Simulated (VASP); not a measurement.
Si, 15 atoms in the cell. The typed cell holds 15 atoms: a = 10.860 Å, b = 5.430 Å, c = 5.430 Å, α = 90.00°, β = 90.00°, γ = 90.00°. 

```yaml
Program: VASP 6.6.1
Task: single point
Functional: HSE06
Potentials_or_basis: VASP PAW PBE potentials, release 64 (Si)
Cutoff: 400 eV
k_mesh: 1 × 1 × 1
Occupations: gaussian, width 0.01 eV
Spin: no spin polarisation
Dipole_correction: no
Grid_for_exact_exchange_PRECFOCK: Fast
Further_INCAR_settings: ALGO = Normal; EDIFF = 1e-06; NBANDS = 43
Share_of_exact_exchange: 0.25
Screening_parameter: 0.2079 1/Å
```

Potentials or basis: VASP PAW PBE potentials, release 64 (Si).

Run with:

```sh
$ cat potpaw_PBE.64/Si/POTCAR > POTCAR
$ cp INCAR.step1 INCAR
$ mpirun -np 1 vasp_gam > vasp.out
$ cp INCAR.step2 INCAR
$ mpirun -np 1 vasp_gam > vasp.out
```

Hardware: 1 thread of Intel(R) Xeon(R) Processor (Emerald Rapids) (shared host).

How long does it take, and how much memory?

Run time: 84 s on 1 thread of Intel(R) Xeon(R) Processor (Emerald Rapids), with other jobs on the host, peak memory 0.36 GiB. Counts: k points 1.
